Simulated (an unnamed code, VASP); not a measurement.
**Two plane-wave programs on Ba**

Contents of INCAR:

```
  PREC = Accurate
  ENCUT = 520
  EDIFF = 1E-6
  ISMEAR = 0
  SIGMA = 0.15
  LREAL = F
  LASPH = T
  NELM = 60
  ALGO = Fast
  ISIF = 2
  LWAVE = F
  LCHARG = F
  GGA = PE
  NBANDS = 11
```

Contents of KPOINTS:

```
Automatic mesh
0
Gamma
  14 14 14
```

POSCAR

```
Ba
1.0
   -2.4625000000      2.4625000000      2.4250000000
    2.4625000000     -2.4625000000      2.4250000000
    2.4625000000      2.4625000000     -2.4250000000
Ba
1
Direct
    0.0000000000      0.0000000000      0.0000000000
```

Input for the unnamed code:

```yaml
crystal:
  lattice:
    - [-2.4625, 2.4625, 2.425]
    - [2.4625, -2.4625, 2.425]
    - [2.4625, 2.4625, -2.425]
  atoms:
    - { symbol: Ba, position: [0.0, 0.0, 0.0] }
basis:
  ecutwfc: 420
kpoints:
  mp_grid: { grid: [14, 14, 14] }
hamiltonian:
  xc: pbe
scf:
  occupations: { method: gaussian, width: 0.15 }
output:
  forces: true
  stress: true
  eigenvalues: true
```

Change from the starting cell: strain -0.015 along x and y, -0.030 along z, atoms carried along.

Alike in both runs: task single point; functional PBE; k mesh 14 × 14 × 14; occupations gaussian, width 0.15 eV; no spin polarisation.

```csv
,VASP,unnamed code
version,VASP 6.6.1,unnamed code
potentials or method,"VASP PAW PBE potentials, release 64 (Ba_sv)","scalar-relativistic, plane waves, PAW"
plane-wave cutoff (eV),520,420
valence electrons in the cell,10,10
```

|  | VASP | unnamed code | unnamed code less VASP |
| --- | --- | --- | --- |
| gap on the k mesh at the Fermi level (eV) | none | none | - |
| pressure (GPa) | 0.8 | 0.7 | -0.07 |
| traceless stress, the component that is largest in VASP (GPa) | 0.06 | 0.06 | -0.001 |

A gap of «none» marks a metal or a gap that the smearing closes. With one functional, cell and mesh, what is left measures potentials, basis and numerics.

Neither program's run includes spin-orbit coupling.

Cost of the runs:

- unnamed code: 5.7 s of wall time on 1 thread of a virtual AMD Turin (Zen 5), started by `dft run input.yaml --threads 1 --pin off --max-ram 2560MiB --backend cpu --events-out ev --progress --plain --runs-dir out`.

Each run was timed once on a host shared with other jobs, which can slow it. A time includes anything else that the run computed. The unnamed code was a development build.
